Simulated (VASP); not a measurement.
# LiCaF3 (Pm-3m) in VASP: notebook

LiCaF3 is run at these levels: PBE; tasks: single point.

Program: VASP 6.6.1. These are calculated values, not measurements. Logs are shortened: lines on timing, memory, paths and dates and some standing lists are left out, and cuts for length are marked.

### Step 1. The cell of the first run

Symmetry: Pm-3m, No. 221, cubic system. Conventional cell: a = 3.785 Å, b = 3.785 Å, c = 3.785 Å, α = 90.00°, β = 90.00°, γ = 90.00°. Ca (site symmetry m-3m) has 12 F at 2.68 Å and 8 Li at 3.28 Å within 3.5 Å. Li (site symmetry m-3m) has 6 F at 1.89 Å within 2.5 Å. Within 2.5 Å of F (site symmetry 4/mmm) lie 2 Li at 1.89 Å.

### Step 2. Single point, PBE

The input, INCAR:

```
PREC = Accurate
ENCUT = 750
EDIFF = 1E-6
ISMEAR = 0
SIGMA = 0.02
LREAL = F
LASPH = T
NELM = 120
ALGO = Normal
ISIF = 2
LWAVE = F
LCHARG = F
GGA = PE
NBANDS = 25
GGA_COMPAT = F
```

The input, KPOINTS:

```
Automatic mesh
0
Gamma
  6 6 6
```

The input, POSCAR:

```
LiCaF3
1.0
    3.7854309414      0.0000000000      0.0000000000
    0.0000000000      3.7854309414      0.0000000000
    0.0000000000      0.0000000000      3.7854309414
Ca Li F
1 1 3
Direct
    0.0000000000      0.0000000000      0.0000000000
    0.5000000000      0.5000000000      0.5000000000
    0.5000000000      0.5000000000      0.0000000000
    0.0000000000      0.5000000000      0.5000000000
    0.5000000000      0.0000000000      0.5000000000
```

Potentials or basis: VASP PAW PBE potentials, release 64 (Ca_sv, Li_sv, F).

Command:

```bash
$ cat potpaw_PBE.64/Ca_sv/POTCAR potpaw_PBE.64/Li_sv/POTCAR potpaw_PBE.64/F/POTCAR > POTCAR
$ mpirun -np 1 vasp_std > vasp.out
```

OUTCAR:

```text
PREC = Accurate
   ENCUT = 750
   EDIFF = 1E-6
   ISMEAR = 0
   LREAL = F
   LASPH = T
   NELM = 120
   ISIF = 2
   GGA = PE

 ion  position               nearest neighbor table
   1  0.000  0.000  0.000-
   2  0.500  0.500  0.500-   3 1.89   4 1.89   5 1.89   3 1.89   5 1.89   4 1.89
   3  0.500  0.500  0.000-   2 1.89   2 1.89
   4  0.000  0.500  0.500-   2 1.89   2 1.89
   5  0.500  0.000  0.500-   2 1.89   2 1.89

  LATTYP: Found a simple cubic cell.
 ALAT       =     3.7854309414

  Lattice vectors:

 A1 = (   3.7854309414,   0.0000000000,   0.0000000000)
 A2 = (   0.0000000000,   3.7854309414,   0.0000000000)
 A3 = (   0.0000000000,   0.0000000000,   3.7854309414)

Analysis of symmetry for initial positions (statically):
=====================================================================
 Subroutine PRICEL returns:
 Original cell was already a primitive cell.

 Routine SETGRP: Setting up the symmetry group for a
 simple cubic supercell.

 Subroutine GETGRP returns: Found 48 space group operations
 (whereof 48 operations were pure point group operations)
 out of a pool of 48 trial point group operations.

The static configuration has the point symmetry O_h .

Analysis of symmetry for dynamics (positions and initial velocities):
=====================================================================
 Subroutine PRICEL returns:
 Original cell was already a primitive cell.

 Routine SETGRP: Setting up the symmetry group for a
 simple cubic supercell.

 Subroutine GETGRP returns: Found 48 space group operations
 (whereof 48 operations were pure point group operations)
 out of a pool of 48 trial point group operations.

The dynamic configuration has the point symmetry O_h .

 Subroutine INISYM returns: Found 48 space group operations
 (whereof 48 operations are pure point group operations),
 and found     1 'primitive' translations

----------------------------------------------------------------------------------------

                                     Primitive cell

  volume of cell :      54.2433

  direct lattice vectors                    reciprocal lattice vectors
     3.785430941  0.000000000  0.000000000     0.264170715  0.000000000  0.000000000
[... 83 lines left out ...]
   LSORBIT =      F    spin-orbit coupling
   LASPH  =      T    aspherical Exc in radial PAW
   ENCUT  =  750.0 eV  55.12 Ry    7.42 a.u.   8.45  8.45  8.45*2*pi/ulx,y,z
   NELM   =    120;   NELMIN=  2; NELMDL= -5     # of ELM steps
   EDIFF  = 0.1E-05   stopping-criterion for ELM
   LREAL  =      F    real-space projection
   EDIFFG = 0.1E-04   stopping-criterion for IOM
   NSW    =      0    number of steps for IOM
   IBRION =     -1    ionic relax: 0-MD 1-quasi-New 2-CG
   NFREE  =      0    steps in history (QN), initial steepest desc. (CG)
   ISIF   =      2    stress and relaxation
   ISYM   =      2    0-nonsym 1-usesym 2-fastsym
   POTIM  = 0.5000    time-step for ionic-motion
   TEBEG  =    0.0;   TEEND  =   0.0 temperature during run
   PSTRESS=    0.0 pullay stress
   NELECT =      34.0000    total number of electrons
   NUPDOWN=      -1.0000    fix difference up-down
   EMIN   =  10.00;   EMAX   =-10.00  energy-range for DOS
   EFERMI =   0.00;   METHOD = LEGACY
   ISMEAR =     0;   SIGMA  =   0.02  broadening in eV -4-tet -1-fermi 0-gaus
   EFERMI_NEDOS =   21; number of points for ismear=-14 and -15
   IALGO  =     38    algorithm
   IMIX   =      4    mixing-type and parameters
     AMIX     =   0.40;   BMIX     =  1.00
     AMIX_MAG =   1.60;   BMIX_MAG =  1.00
  volume/ion in A,a.u.               =      10.85        73.21
  Fermi-wavevector in a.u.,A,eV,Ry     =   1.401046  2.647594 26.707293  1.962931
  Thomas-Fermi vector in A             =   2.523946
   LORBIT       =      0    0 simple, 1 ext, 2 COOP (PROOUT), +10 PAW based schemes
   GGA     = PE    functional components
   LHFCALC =     F    Hartree Fock is set to
   AEXX    =    0.0000 exact exchange contribution
   IVDW    =     0    specifies the selected vdW correction
   LEPSILON=     F    determine dielectric tensor
   LRPA    =     F    only Hartree local field effects (RPA)
 non-spin polarized calculation
 Gauss-broadening in eV      SIGMA  =   0.02
  energy-cutoff  :      750.00
  volume of cell :       54.24
 maximum number of plane-waves:      2560
 NGX is ok and might be reduce to    36

 number of electron      33.9999997 magnetization

 Free energy of the ion-electron system (eV)
  ---------------------------------------------------
  ext. energy  EPLUGINS =         0.00000000
  ---------------------------------------------------
  free energy    TOTEN  =       -26.10504751 eV

  energy without entropy =      -26.10504751  energy(sigma->0) =      -26.10504751

 E-fermi :   0.1274     XC(G=0): -10.1741

 val. band max:       -0.0464133470   @ k =   0.5000   0.5000   0.5000
 cond. band min:       6.3934832983   @ k =   0.0000   0.0000   0.0000
 fundamental gap:      6.4398966453
 Fermi energy:         0.1274259906

 k-point     1 :       0.0000    0.0000    0.0000
  band No.  band energies     occupation
      1     -40.2657      2.00000
      2     -37.9176      2.00000
      3     -20.2749      2.00000
      4     -19.3840      2.00000
      5     -19.3840      2.00000
      6     -18.8314      2.00000
[... 549 lines left out ...]
     24      14.4273      0.00000
     25      14.4273      0.00000

------------------------ aborting loop because EDIFF is reached ----------------------------------------

  FORCE on cell =-STRESS in cart. coord.  units (eV):
  Direction    XX          YY          ZZ          XY          YZ          ZX
  --------------------------------------------------------------------------------------
  -------------------------------------------------------------------------------------
  Total       -0.5674537     -0.5674537     -0.5674537      0.0000000      0.0000000     -0.0000000
  in kB      -16.7608099    -16.7608099    -16.7608099      0.0000000      0.0000000     -0.0000000
  external PRESSURE =     -16.7608099 kB  Pullay stress =       0.0000000 kB

 VOLUME and BASIS-vectors are now :
 -----------------------------------------------------------------------------
  energy-cutoff  :      750.00
  volume of cell :       54.24
      direct lattice vectors                 reciprocal lattice vectors
     3.785430941  0.000000000  0.000000000     0.264170715  0.000000000  0.000000000
     0.000000000  3.785430941  0.000000000     0.000000000  0.264170715  0.000000000
     0.000000000  0.000000000  3.785430941     0.000000000  0.000000000  0.264170715

 POSITION                                       TOTAL-FORCE (eV/Angst)
 -----------------------------------------------------------------------------------
      0.00000      0.00000      0.00000         0.000000      0.000000      0.000000
      1.89272      1.89272      1.89272         0.000000      0.000000      0.000000
      1.89272      1.89272      0.00000         0.000000      0.000000      0.000000
      0.00000      1.89272      1.89272         0.000000      0.000000      0.000000
      1.89272      0.00000      1.89272         0.000000      0.000000      0.000000
 -----------------------------------------------------------------------------------
    total drift:                                0.000000      0.000000      0.000000

  FREE ENERGIE OF THE ION-ELECTRON SYSTEM (eV)
  ---------------------------------------------------
  free  energy   TOTEN  =       -26.1050475103 eV

  energy  without entropy=      -26.1050475103  energy(sigma->0) =      -26.10504751
```

Run time: 57 s. Hardware: 1 thread of Intel Xeon (Emerald Rapids), shared host; peak memory 0.22 GiB.

Results:

- Free energy: -26.1050 eV
- Pressure: -1.7 GPa
- Band gap on the k mesh: 6.44 eV (least direct gap 6.55 eV)

Levels at points of the mesh, in eV from the valence-band top:
```tsv
k point	band 14	band 15	band 16	band 17	band 18	band 19	band 20	band 21
(0.00, 0.00, 0.00)	-0.79	-0.11	-0.11	-0.11	6.44	6.44	6.70	7.99
(0.50, 0.00, 0.00)	-1.15	-1.15	-0.41	-0.41	7.46	7.55	8.13	8.70
(0.50, 0.50, 0.00)	-1.36	-1.36	-0.14	-0.06	7.80	7.96	8.67	8.67
(0.50, 0.50, 0.50)	-0.12	0.00	0.00	0.00	7.39	7.39	7.39	8.75
```

### Step 3. Single point, PBE

This run uses another cell than the first one, of 10.42 Å³/atom.

The input, INCAR:

```
SYSTEM = LiCaF3
PREC = Accurate
ENCUT = 750
EDIFF = 1E-6
ISMEAR = 0
SIGMA = 0.02
LREAL = .FALSE.
LASPH = .TRUE.
NELM = 120
ALGO = Normal
ISIF = 2
LWAVE = .FALSE.
LCHARG = .FALSE.
GGA = PE
NBANDS = 25
GGA_COMPAT = .FALSE.
```

The input, KPOINTS:

```
regular mesh
0
G
  6 6 6
  0 0 0
```

Edit POSCAR of step 2 so:

```diff
@@ -2,5 +2,5 @@
 1.0
-    3.7854309414      0.0000000000      0.0000000000
-    0.0000000000      3.7854309414      0.0000000000
-    0.0000000000      0.0000000000      3.7854309414
+    3.7352868789      0.0000000000      0.0000000000
+    0.0000000000      3.7352868789      0.0000000000
+    0.0000000000      0.0000000000      3.7352868789
 Ca Li F
```

Potentials or basis: VASP PAW PBE potentials, release 64 (Ca_sv, Li_sv, F).

Command:

```bash
$ cat potpaw_PBE.64/Ca_sv/POTCAR potpaw_PBE.64/Li_sv/POTCAR potpaw_PBE.64/F/POTCAR > POTCAR
$ mpirun -np 1 vasp_std > vasp.out
```

It took 35 s on 1 thread of Intel Xeon 8481C, shared host; peak memory 0.23 GiB.

It converged, with:

```yaml
Free_energy: -26.1012 eV
Pressure: 1.5 GPa
Band_gap_on_the_k_mesh: 6.53 eV (least direct gap 6.65 eV)
```

Levels at points of the mesh, in eV from the valence-band top:
```csv
k point,band 13,band 14,band 15,band 16,band 17,band 18,band 19,band 20,band 21,band 22
"(0.00, 0.00, 0.00)",-0.84,-0.84,-0.11,-0.11,-0.11,6.53,6.53,7.02,8.16,8.16
"(0.50, 0.00, 0.00)",-1.21,-1.21,-1.20,-0.43,-0.43,7.63,7.75,8.31,8.94,8.94
"(0.50, 0.50, 0.00)",-1.48,-1.42,-1.42,-0.14,-0.06,8.00,8.16,8.91,8.91,9.20
"(0.50, 0.50, 0.50)",-0.13,-0.13,0.00,0.00,0.00,7.56,7.56,7.56,8.98,8.98
```

### Step 4. Single point, PBE

This run uses another cell than the first one, of 10.64 Å³/atom.

The input, INCAR:

```
SYSTEM = LiCaF3
ALGO = Normal
EDIFF = 1E-6
ENCUT = 750
GGA = PE
GGA_COMPAT = .False.
ISIF = 2
ISMEAR = 0
LASPH = .True.
LCHARG = .False.
LREAL = .False.
LWAVE = .False.
NBANDS = 25
NELM = 120
PREC = Accurate
SIGMA = 0.02
```

The input, KPOINTS:

```
k-points
0
Gamma
  6 6 6
  0 0 0
```

Edit POSCAR of step 3 so:

```diff
@@ -2,5 +2,5 @@
 1.0
-    3.7352868789      0.0000000000      0.0000000000
-    0.0000000000      3.7352868789      0.0000000000
-    0.0000000000      0.0000000000      3.7352868789
+    3.7605260694      0.0000000000      0.0000000000
+    0.0000000000      3.7605260694      0.0000000000
+    0.0000000000      0.0000000000      3.7605260694
 Ca Li F
```

Command:

```bash
$ cat potpaw_PBE.64/Ca_sv/POTCAR potpaw_PBE.64/Li_sv/POTCAR potpaw_PBE.64/F/POTCAR > POTCAR
$ mpirun -np 1 vasp_std > vasp.out
```

It took 41 s on 1 thread of Intel Xeon 8481C, shared host; peak memory 0.23 GiB.

Results (log left out):

* Free energy: -26.1086 eV
* Pressure: -0.2 GPa
* Band gap on the k mesh: 6.49 eV (least direct gap 6.60 eV)

Levels at points of the mesh, in eV from the valence-band top:
```tsv
k point	band 15	band 16	band 17	band 18	band 19	band 20
(0.00, 0.00, 0.00)	-0.11	-0.11	-0.11	6.49	6.49	6.86
(0.50, 0.00, 0.00)	-1.18	-0.42	-0.42	7.55	7.65	8.22
(0.50, 0.50, 0.00)	-1.39	-0.14	-0.06	7.90	8.06	8.79
(0.50, 0.50, 0.50)	0.00	0.00	0.00	7.47	7.47	7.47
```

A k mesh can miss the band edges.

### Step 5. Summary

```tsv
cell	gap on the mesh (eV)	pressure (GPa)
a = 3.785 Å, 5 atoms	6.44	-1.7
a = 3.735 Å, 5 atoms	6.53	1.5
a = 3.761 Å, 5 atoms	6.49	-0.2
```

Alike in all rows: task single point; level PBE; potentials or basis VASP PAW PBE potentials, release 64 (Ca_sv, Li_sv, F); no spin polarisation; k mesh 6 × 6 × 6; cutoff (eV) 750; smearing gaussian 0.02 eV.

Absolute energies hang on the potentials; compare differences alone.
